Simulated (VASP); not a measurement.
Here is a VASP 6.6.1 calculation.

The input INCAR:

```
SYSTEM = Eu2BeAs2
ALGO = Normal
EDIFF = 1E-6
ENCUT = 520
GGA = PE
ISIF = 2
ISMEAR = 0
ISPIN = 2
LASPH = .TRUE.
LCHARG = .TRUE.
LELF = .TRUE.
LMAXMIX = 6
LORBIT = 11
LREAL = .FALSE.
LVHAR = .TRUE.
LWAVE = .FALSE.
MAGMOM = 7 7 0 0 0
NBANDS = 35
NELM = 150
PREC = Accurate
SIGMA = 0.1
```

Contents of KPOINTS:

```
k-points
0
G
  4 4 4
  0 0 0
```

The input POSCAR:

```
Eu2BeAs2
1.0
    5.4968724970      0.0000000000      0.0000000000
    0.0000000000      5.4968724970      0.0000000000
    0.0000000000      0.0000000000      5.2881159272
Eu Be As
2 1 2
Direct
    0.0000000000      0.0000000000      0.5000000000
    0.5000000000      0.5000000000      0.0000000000
    0.5000000000      0.5000000000      0.5000000000
    0.0000000000      0.5000000000      0.5000000000
    0.5000000000      0.0000000000      0.5000000000
```

Potentials or basis: VASP PAW PBE potentials, release 64 (Eu, Be, As).

The run is started by

```console
$ cat potpaw_PBE.64/Eu/POTCAR potpaw_PBE.64/Be/POTCAR potpaw_PBE.64/As/POTCAR > POTCAR
$ mpirun -np 1 vasp_std > vasp.out
```

**Question.** Estimate the site moments.

**Answer.** Eu +6.41, +6.75; Be +0.20; As -0.08 μB.

**Question.** Estimate the pressure.

**Answer.** -0.2 GPa.

Stress tensor (GPa, compression positive):
```
-0.21  0.00  0.00
 0.00 -0.21  0.00
 0.00  0.00 -0.07
```

 The state reached can hang on the start; a lower one may exist.

Cost: the PBE single point behind this (5 atoms in its input) took 12 min on one MPI rank of Intel Xeon Platinum 8124M (Skylake/Cascade Lake). The host was shared with other jobs, which can slow a run.
